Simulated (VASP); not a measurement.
Input of a VASP 6.6.1 run:

Contents of INCAR:

```
ALGO = Normal
EDIFF = 1E-6
ENCUT = 600
GGA = PE
GGA_COMPAT = F
ISIF = 2
ISMEAR = 0
LASPH = T
LCHARG = T
LELF = T
LREAL = F
LVHAR = T
LWAVE = F
NBANDS = 17
NELM = 120
PREC = Accurate
SIGMA = 0.1
```

The input KPOINTS:

```
k-points
0
Gamma
  6 6 6
```

POSCAR

```
GaF
1.0
    3.1689794641      0.0000000000      0.0000000000
    0.0000000000      3.1689794641      0.0000000000
    0.0000000000      0.0000000000      3.1689794641
Ga F
1 1
Direct
    0.0000000000      0.0000000000      0.0000000000
    0.5000000000      0.5000000000      0.5000000000
```

Potentials or basis: VASP PAW PBE potentials, release 64 (Ga_d, F).

Command:

```bash
$ cat potpaw_PBE.64/Ga_d/POTCAR potpaw_PBE.64/F/POTCAR > POTCAR
$ mpirun -np 1 vasp_std > vasp.out
```

Problem. What does it give for the pressure?

Solution. -0.2 GPa.

Problem. Predict the band gap on the k mesh.

Solution. 0.36 eV (least direct gap 1.13 eV).

A k mesh can miss the band edges.

Timing: the PBE single point behind this (2 atoms in its input) took 11 s on one MPI rank of Intel Xeon 8481C. The host was shared with other jobs.
